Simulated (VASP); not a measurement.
# Si2Ni (Fm-3m) in VASP: single point with PBE

Aim: the single point of Si2Ni with PBE.

All numbers are computed with VASP 6.6.1; they aren't measurements. Logs are shortened: lines on timing, memory, paths and dates and some standing lists are left out, and cuts for length are marked.

## (1) The cell of the first run

Symmetry: Fm-3m, No. 225, cubic system. Conventional cell: a = 5.447 Å, b = 5.447 Å, c = 5.447 Å, α = 90.00°, β = 90.00°, γ = 90.00°. Within 3.1 Å of Si (site symmetry -43m) lie 4 Ni at 2.36 Å and 6 Si at 2.72 Å. Within 3.1 Å of Ni (site symmetry m-3m) lie 8 Si at 2.36 Å.

## (2) Single point, PBE

INCAR

```
  PREC = Accurate
  ENCUT = 520
  EDIFF = 1E-7
  ISMEAR = 0
  SIGMA = 0.15
  LREAL = False
  LASPH = True
  NELM = 100
  ALGO = Normal
  ISIF = 2
  LWAVE = False
  LCHARG = False
  GGA = PE
  NBANDS = 27
  ISYM = 0
  KPAR = 4
```

KPOINTS

```
Automatic mesh
0
Gamma
  12 12 14
```

POSCAR

```
Si2Ni
1.0
    0.0000000000     -2.7234129054     -2.7234129054
   -2.7234129054      0.0000000000     -2.7234129054
    2.7234129054      2.7234129054     -5.4468258107
Si Ni
4 2
Direct
    0.1250000000      0.1250000000      0.6250000000
    0.6250000000      0.6250000000      0.1250000000
    0.3750000000      0.3750000000      0.8750000000
    0.8750000000      0.8750000000      0.3750000000
    0.5000000000      0.5000000000      0.5000000000
    1.0000000000      0.0000000000      0.0000000000
```

Potentials or basis: VASP PAW PBE potentials, release 64 (Si, Ni).

On the command line:

```bash
cat potpaw_PBE.64/Si/POTCAR potpaw_PBE.64/Ni/POTCAR > POTCAR
mpirun -np 4 vasp_std > vasp.out
```

OUTCAR:

```text
PREC = Accurate
   ENCUT = 520
   EDIFF = 1E-7
   ISMEAR = 0
   LREAL = False
   LASPH = True
   NELM = 100
   ISIF = 2
   GGA = PE
   ISYM = 0

 ion  position               nearest neighbor table
   1  0.125  0.125  0.625-   6 2.36   5 2.36   5 2.36   5 2.36   3 2.72   4 2.72   3 2.72   4 2.72
                             3 2.72   4 2.72
   2  0.625  0.625  0.125-   5 2.36   6 2.36   6 2.36   6 2.36   3 2.72   4 2.72   4 2.72   3 2.72
                             4 2.72   3 2.72
   3  0.375  0.375  0.875-   5 2.36   6 2.36   6 2.36   6 2.36   1 2.72   2 2.72   1 2.72   1 2.72
                             2 2.72   2 2.72
   4  0.875  0.875  0.375-   6 2.36   5 2.36   5 2.36   5 2.36   1 2.72   2 2.72   2 2.72   2 2.72
                             1 2.72   1 2.72
   5  0.500  0.500  0.500-   2 2.36   3 2.36   1 2.36   1 2.36   4 2.36   4 2.36   1 2.36   4 2.36

   6  0.000  0.000  0.000-   1 2.36   4 2.36   2 2.36   2 2.36   3 2.36   3 2.36   3 2.36   2 2.36

IMPORTANT INFORMATION: All symmetrisations will be switched off!
NOSYMM: (Re-)initialisation of all symmetry stuff for point group C_1.

----------------------------------------------------------------------------------------

                                     Primitive cell

  volume of cell :      80.7980

  direct lattice vectors                    reciprocal lattice vectors
     0.000000000 -2.723412905 -2.723412905     0.091796583 -0.275389750 -0.091796583
    -2.723412905  0.000000000 -2.723412905    -0.275389750  0.091796583 -0.091796583
     2.723412905  2.723412905 -5.446825811     0.091796583  0.091796583 -0.091796583

  length of vectors
     3.851487467  3.851487467  6.670971977     0.304454824  0.304454824  0.158996346

  position of ions in fractional coordinates (direct lattice)
     0.125000000  0.125000000  0.625000000
     0.625000000  0.625000000  0.125000000
     0.375000000  0.375000000  0.875000000
     0.875000000  0.875000000  0.375000000
     0.500000000  0.500000000  0.500000000
     0.000000000  0.000000000  0.000000000

  ion indices of the primitive-cell ions
   primitive index   ion index
                 1           1
                 2           2
                 3           3
                 4           4
                 5           5
                 6           6

----------------------------------------------------------------------------------------

 KPOINTS: Automatic mesh

Automatic generation of k-mesh.
 Grid dimensions read from file:
 generate k-points for:   12   12   14

 Generating k-lattice:

  Cartesian coordinates                     Fractional coordinates (reciprocal lattice)
     0.007649715 -0.022949146 -0.007649715     0.083333333  0.000000000  0.000000000
    -0.022949146  0.007649715 -0.007649715     0.000000000  0.083333333  0.000000000
     0.006556899  0.006556899 -0.006556899     0.000000000  0.000000000  0.071428571

  Length of vectors
     0.025371235  0.025371235  0.011356882

  Shift w.r.t. Gamma in fractional coordinates (k-lattice)
     0.000000000  0.000000000  0.000000000

 -----------------------------------------------------------------------------
|                                                                             |
|           W    W    AA    RRRRR   N    N  II  N    N   GGGG   !!!           |
|           W    W   A  A   R    R  NN   N  II  NN   N  G    G  !!!           |
|           W    W  A    A  R    R  N N  N  II  N N  N  G       !!!           |
|           W WW W  AAAAAA  RRRRR   N  N N  II  N  N N  G  GGG   !            |
|           WW  WW  A    A  R   R   N   NN  II  N   NN  G    G                |
|           W    W  A    A  R    R  N    N  II  N    N   GGGG   !!!           |
|                                                                             |
|     Your reciprocal lattice and k-lattice belong to different lattice       |
|     classes:                                                                |
|                                                                             |
|        The reciprocal lattice is rhombohedral (trigonal),                   |
|        whereas your k-lattice is base-centered monoclinic.                  |
|                                                                             |
|     Results are often still useful ...                                      |
|                                                                             |
 -----------------------------------------------------------------------------

 WARNING: IBZKPT: internal override: KBLOWUP is changed to .FALSE.
      ... skipping the blow-up phase ...

 Subroutine IBZKPT returns following result:
 ===========================================

 Found   1012 irreducible k-points:

 Following reciprocal coordinates:
            Coordinates               Weight
  0.000000  0.000000  0.000000      1.000000
  0.083333  0.000000  0.000000      2.000000
  0.166667  0.000000  0.000000      2.000000
  0.250000  0.000000 -0.000000      2.000000
  0.333333  0.000000  0.000000      2.000000
  0.416667  0.000000  0.000000      2.000000
[... 16 lines left out ...]
  0.250000  0.166667 -0.000000      2.000000
  0.333333  0.166667  0.000000      2.000000
 [... further k-points ...]
   k-points           NKPTS =   1012   k-points in BZ     NKDIM =   1012   number of bands    NBANDS=     27
   number of dos      NEDOS =    301   number of ions     NIONS =      6
   total plane-waves  NPLWV =  45000
   dimension x,y,z NGX =    30 NGY =   30 NGZ =   50
   dimension x,y,z NGXF=    60 NGYF=   60 NGZF=  100
   ions per type =               4   2
   NGX,Y,Z   is equivalent  to a cutoff of  12.95, 12.95, 12.46 a.u.
   NGXF,Y,Z  is equivalent  to a cutoff of  25.90, 25.90, 24.92 a.u.
 SYSTEM =  unknown system
   PREC   = accura    normal or accurate (medium, high low for compatibility)
   ISTART =      0    job   : 0-new  1-cont  2-samecut
   ICHARG =      2    charge: 1-file 2-atom 10-const
   ISPIN  =      1    spin polarized calculation?
   LNONCOLLINEAR =      F non collinear calculations
   LSORBIT =      F    spin-orbit coupling
   LASPH  =      T    aspherical Exc in radial PAW
   ENCUT  =  520.0 eV  38.22 Ry    6.18 a.u.   7.16  7.16 12.40*2*pi/ulx,y,z
   NELM   =    100;   NELMIN=  2; NELMDL= -5     # of ELM steps
   EDIFF  = 0.1E-06   stopping-criterion for ELM
   LREAL  =      F    real-space projection
   EDIFFG = 0.1E-05   stopping-criterion for IOM
   NSW    =      0    number of steps for IOM
   IBRION =     -1    ionic relax: 0-MD 1-quasi-New 2-CG
   NFREE  =      0    steps in history (QN), initial steepest desc. (CG)
   ISIF   =      2    stress and relaxation
   ISYM   =      0    0-nonsym 1-usesym 2-fastsym
   POTIM  = 0.5000    time-step for ionic-motion
   TEBEG  =    0.0;   TEEND  =   0.0 temperature during run
   PSTRESS=    0.0 pullay stress
   NELECT =      36.0000    total number of electrons
   NUPDOWN=      -1.0000    fix difference up-down
   EMIN   =  10.00;   EMAX   =-10.00  energy-range for DOS
   EFERMI =   0.00;   METHOD = LEGACY
   ISMEAR =     0;   SIGMA  =   0.15  broadening in eV -4-tet -1-fermi 0-gaus
   EFERMI_NEDOS =   21; number of points for ismear=-14 and -15
   IALGO  =     38    algorithm
   IMIX   =      4    mixing-type and parameters
     AMIX     =   0.40;   BMIX     =  1.00
     AMIX_MAG =   1.60;   BMIX_MAG =  1.00
  volume/ion in A,a.u.               =      13.47        90.88
  Fermi-wavevector in a.u.,A,eV,Ry     =   1.250380  2.362876 21.272046  1.563451
  Thomas-Fermi vector in A             =   2.384377
   LORBIT       =      0    0 simple, 1 ext, 2 COOP (PROOUT), +10 PAW based schemes
   GGA     = PE    functional components
   LHFCALC =     F    Hartree Fock is set to
   AEXX    =    0.0000 exact exchange contribution
   IVDW    =     0    specifies the selected vdW correction
   LEPSILON=     F    determine dielectric tensor
   LRPA    =     F    only Hartree local field effects (RPA)
 non-spin polarized calculation
 Gauss-broadening in eV      SIGMA  =   0.15
  energy-cutoff  :      520.00
  volume of cell :       80.80
 maximum number of plane-waves:      2203
 NGX is ok and might be reduce to    30

 number of electron      35.9999983 magnetization

 Free energy of the ion-electron system (eV)
  ---------------------------------------------------
  ext. energy  EPLUGINS =         0.00000000
  ---------------------------------------------------
  free energy    TOTEN  =       -34.74511466 eV

  energy without entropy =      -34.72328175  energy(sigma->0) =      -34.73419820

 E-fermi :  10.0953     XC(G=0): -11.4832

 val. band max:       10.0941794020   @ k =   0.3333  -0.0833   0.3571
 cond. band min:      10.0979012906   @ k =  -0.2500  -0.2500   0.2143
 fundamental gap:      0.0037218886
 Fermi energy:        10.0953261475

 k-point     1 :       0.0000    0.0000    0.0000
  band No.  band energies     occupation
      1      -3.5163      2.00000
      2      -0.3317      2.00000
      3       0.2481      2.00000
      4       5.0655      2.00000
      5       5.0661      2.00000
      6       5.0662      2.00000
[... 19 lines left out ...]
     26      12.6009      0.00000
     27      14.7992      0.00000

 k-point     2 :       0.0833    0.0000    0.0000
  band No.  band energies     occupation
      1      -3.4235      2.00000
      2      -0.2946      2.00000
      3       0.3651      2.00000
      4       4.8900      2.00000
      5       5.0798      2.00000
      6       5.0895      2.00000
[... 19 lines left out ...]
     26      13.5075      0.00000
     27      14.0712      0.00000

 k-point     3 :       0.1667    0.0000    0.0000
  band No.  band energies     occupation
      1      -3.1463      2.00000
      2      -0.1598      2.00000
      3       0.6769      2.00000
      4       4.4261      2.00000
      5       4.8296      2.00000
      6       5.1199      2.00000
[... 594 lines left out ...]
      1      -2.8217      2.00000
      2      -0.3665      2.00000
      3       1.3570      2.00000
      4       3.8066      2.00000
      5       4.7025      2.00000
      6       5.1198      2.00000
[... 19 lines left out ...]
     26      14.9408      0.00000
     27      15.4003      0.00000

 k-point    24 :       0.3333    0.1667    0.0000
  band No.  band energies     occupation
      1      -2.3521      2.00000
      2      -0.1207      2.00000
      3       1.6874      2.00000
      4       3.3187      2.00000
      5       4.1773      2.00000
      6       4.5175      2.00000
[... 19 lines left out ...]
     26      15.3553      0.00000
     27      16.3949      0.00000

 [... further k-points ...]

------------------------ aborting loop because EDIFF is reached ----------------------------------------

  FORCE on cell =-STRESS in cart. coord.  units (eV):
  Direction    XX          YY          ZZ          XY          YZ          ZX
  --------------------------------------------------------------------------------------
  -------------------------------------------------------------------------------------
  Total       -0.0660027     -0.0660026     -0.0738374     -0.0103670      0.0086051      0.0086051
  in kB       -1.3087955     -1.3087934     -1.4641531     -0.2055716      0.1706349      0.1706343
  external PRESSURE =      -1.3605807 kB  Pullay stress =       0.0000000 kB

 VOLUME and BASIS-vectors are now :
 -----------------------------------------------------------------------------
  energy-cutoff  :      520.00
  volume of cell :       80.80
      direct lattice vectors                 reciprocal lattice vectors
     0.000000000 -2.723412905 -2.723412905     0.091796583 -0.275389750 -0.091796583
    -2.723412905  0.000000000 -2.723412905    -0.275389750  0.091796583 -0.091796583
     2.723412905  2.723412905 -5.446825811     0.091796583  0.091796583 -0.091796583

 POSITION                                       TOTAL-FORCE (eV/Angst)
 -----------------------------------------------------------------------------------
      1.36171      1.36171     -4.08512        -0.005782     -0.005782      0.004596
     -1.36171     -1.36171     -4.08512        -0.005797     -0.005797      0.004612
      1.36171      1.36171     -6.80853         0.005797      0.005797     -0.004612
     -1.36171     -1.36171     -6.80853         0.005782      0.005782     -0.004596
      0.00000      0.00000     -5.44683         0.000000     -0.000000      0.000000
      0.00000      0.00000      0.00000         0.000000      0.000000     -0.000000
 -----------------------------------------------------------------------------------
    total drift:                                0.000000     -0.000000      0.000000

  FREE ENERGIE OF THE ION-ELECTRON SYSTEM (eV)
  ---------------------------------------------------
  free  energy   TOTEN  =       -34.7451146632 eV

  energy  without entropy=      -34.7232817457  energy(sigma->0) =      -34.73419820
```

It took 8.6 min on 4 MPI ranks of Intel Xeon Platinum 8559C (Emerald Rapids), shared host; peak memory 1.6 GiB.

Results:

| Quantity | Value |
| --- | --- |
| Free energy | -34.7451 eV |
| Pressure | -0.1 GPa |
| Band gap on the k mesh | zero (bands 18 and 19 overlap by 2.14 eV) |

Levels at points of the mesh, in eV from the Fermi level:
```tsv
k point	band 15	band 16	band 17	band 18	band 19	band 20	band 21	band 22
(0.00, 0.00, 0.00)	-1.36	-0.45	1.70	1.70	1.70	1.78	1.82	1.82
(0.50, 0.00, 0.00)	-2.42	-2.42	-2.39	-2.39	0.28	0.28	3.88	3.88
(0.00, 0.50, 0.00)	-2.42	-2.42	-2.39	-2.39	0.28	0.28	3.88	3.88
(0.50, 0.50, 0.00)	-3.18	-2.97	-1.36	-1.36	-0.43	1.49	1.78	1.82
(0.00, 0.00, 0.50)	-0.07	-0.07	-0.07	-0.07	1.01	1.01	2.47	2.47
(0.50, 0.00, 0.50)	-3.18	-2.98	-1.36	-1.36	-0.43	1.49	1.78	1.82
(0.00, 0.50, 0.50)	-3.18	-2.98	-1.36	-1.36	-0.43	1.49	1.78	1.82
(0.50, 0.50, 0.50)	-2.42	-2.42	-2.39	-2.39	0.28	0.28	3.88	3.88
```

Spin polarisation is off, so any magnetic state and its effect on volume and gap are missing.
